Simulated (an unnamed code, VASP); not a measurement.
**One calculation of CrCuO2, two programs**

The input POSCAR:

```
CrCuO2
1.0
   -4.4056495647     -2.5436029621      0.0168853190
    1.4908491553     -2.5822264833      0.0000000000
    1.4524929142      0.8385971750      5.7018501707
Cr Cu O
2 2 4
Direct
    0.5000000000      0.0000000000      1.5000000000
    1.0000000000      0.5000000000      1.5000000000
    0.0000000000      0.0000000000      0.0000000000
    0.5000000000      0.5000000000      0.0000000000
    0.1061147550      0.0000000000      0.3219932796
    0.8938852450      0.0000000000      2.6780067204
    0.6061147553      0.5000000000      0.3219932803
    1.3938852447      0.5000000000      2.6780067197
```

The input INCAR.step1:

```
PREC     = Accurate       # precision mode
ENCUT    = 660            # plane-wave cutoff, eV
ISMEAR   = 0              # smearing method
SIGMA    = 0.05           # smearing width, eV
LREAL    = False          # projectors in reciprocal space
LASPH    = True           # aspherical terms in the spheres
NELM     = 200            # most SCF steps
ISPIN    = 2              # spin polarisation
MAGMOM   = 2.65 -2.65 -0.05 0.05 0 0 0 0 # initial moments
LMAXMIX  = 4              # l up to which the mixer works
NBANDS   = 49             # bands
GGA      = PE             # functional
ALGO     = Normal         # electronic algorithm
EDIFF    = 1E-5           # SCF threshold, eV
LWAVE    = True           # write WAVECAR
LCHARG   = False          # write CHGCAR
GGA_COMPAT= False        
KPAR     = 4
```

INCAR.step2

```
PREC     = Accurate       # precision mode
ENCUT    = 660            # plane-wave cutoff, eV
EDIFF    = 1E-6           # SCF threshold, eV
ISMEAR   = 0              # smearing method
SIGMA    = 0.05           # smearing width, eV
LREAL    = False          # projectors in reciprocal space
LASPH    = True           # aspherical terms in the spheres
NELM     = 200            # most SCF steps
ALGO     = Normal         # electronic algorithm
ISIF     = 2              # what is computed and relaxed
LWAVE    = False          # write WAVECAR
LCHARG   = True           # write CHGCAR
ISPIN    = 2              # spin polarisation
MAGMOM   = 2.65 -2.65 -0.05 0.05 0 0 0 0 # initial moments
LORBIT   = 11             # projections on sites
LMAXMIX  = 4              # l up to which the mixer works
METAGGA  = R2SCAN         # meta-GGA
LMIXTAU  = True         
LVHAR    = True         
NBANDS   = 49             # bands
ISTART   = 1            
GGA_COMPAT= False        
KPAR     = 4
```

The input KPOINTS:

```
regular mesh
0
Gamma
  6 8 4
```

Input for the unnamed code:

```yaml
crystal:
  lattice:
    - [-4.4056495647, -2.5436029621, 0.016885319]
    - [1.4908491553, -2.5822264833, 0.0]
    - [1.4524929142, 0.838597175, 5.7018501707]
  atoms:
    - { symbol: Cr, position: [0.5, 0.0, 1.5], spin: 2.65 }
    - { symbol: Cu, position: [0.0, 0.0, 0.0], spin: -0.05 }
    - { symbol: O, position: [0.106114755, 0.0, 0.3219932796] }
    - { symbol: O, position: [0.893885245, 0.0, 2.6780067204] }
    - { symbol: Cr, position: [1.0, 0.5, 1.5], spin: -2.65 }
    - { symbol: Cu, position: [0.5, 0.5, 0.0], spin: 0.05 }
    - { symbol: O, position: [0.6061147553, 0.5, 0.3219932803] }
    - { symbol: O, position: [1.3938852447, 0.5, 2.6780067197] }
basis:
  ecutwfc: 500
  ecutrho_ratio: 4
kpoints:
  mp_grid: { grid: [6, 8, 4] }
  band_path:
    path:
      - [[0.0, 0.0, 0.0], [0.0, 0.68626462, 0.0]]
      - [[-1.0, 0.31373538, 0.0], [-1.0, 0.0, 0.0], [0.0, 0.0, 0.0], [-1.0, 0.0, 0.5], [-1.0, 0.35821836, 0.5]]
      - [[0.0, 0.64178164, 0.5], [0.0, 0.0, 0.5], [0.0, 0.0, 0.0]]
      - [[-0.5, 0.5, 0.5], [0.0, 0.0, 0.0], [-0.5, 0.5, 0.0]]
    npoints: 14
hamiltonian:
  xc: r2scan
scf:
  occupations: { method: gaussian, width: 0.05 }
  n_extra_bands: 32
output:
  forces: true
  stress: true
  eigenvalues: true
  populations: true
  dos: { projected: true, de: 0.02, nscf_kmesh: { grid: [9, 12, 6] } }
  bader: true
magnetization:
  spin_polarized: true
checkpoint:
  read: start.run
  write: ck
  compress: false
  write_wavefunctions: false
  write_every: 100000
```

Alike in both runs: task single point; functional r2SCAN; k mesh 6 × 8 × 4; occupations gaussian, width 0.05 eV; collinear spin.

|  | VASP | unnamed code |
| --- | --- | --- |
| version | VASP 6.6.1 | unnamed code |
| potentials or method | VASP PAW PBE potentials, release 64 (Cr_pv, Cu, O), cutoff 660 eV | scalar-relativistic, plane waves, PAW |
| valence electrons in the cell | 70 | 90 |

The unnamed code gave:

* gap on the k mesh at the Fermi level (eV): 1.96
* least direct gap on the mesh (eV): 2.26
* pressure (GPa): 0.0
* rms of the force components (eV/Å): 0.000
* net moment per atom (μB): 0.00
* size of the moment on the site where the two differ most (μB): 2.41

Task: What did VASP give for the same quantities?

Result: gap on the k mesh at the Fermi level (eV): 1.49; least direct gap on the mesh (eV): 1.49; pressure (GPa): 0.8; rms of the force components (eV/Å): 0.006; net moment per atom (μB): 0.00; size of the moment on the site where the two differ most (μB): 2.81.

VASP's potentials were made for PBE, not for r2SCAN. Site moments also hang on the region over which each program counts them. VASP's potentials hold 70 valence electrons a cell and the unnamed code's 90, so a difference there can come from the potentials and not from the codes. The unnamed code's warnings: stability check not made.

How long it took:

- unnamed code: 71 s of wall time on 4 threads of an Intel Xeon Platinum 8488C (Sapphire Rapids), started by `dft run input.yaml --threads 4 --pin off --max-ram 10240MiB --backend cpu --events-out ev --progress --plain --runs-dir out`.

Each run was timed once on a shared host, so it is rough. A run may also have computed things that aren't shown. The unnamed code was a development build. These times show the scale of the cost.
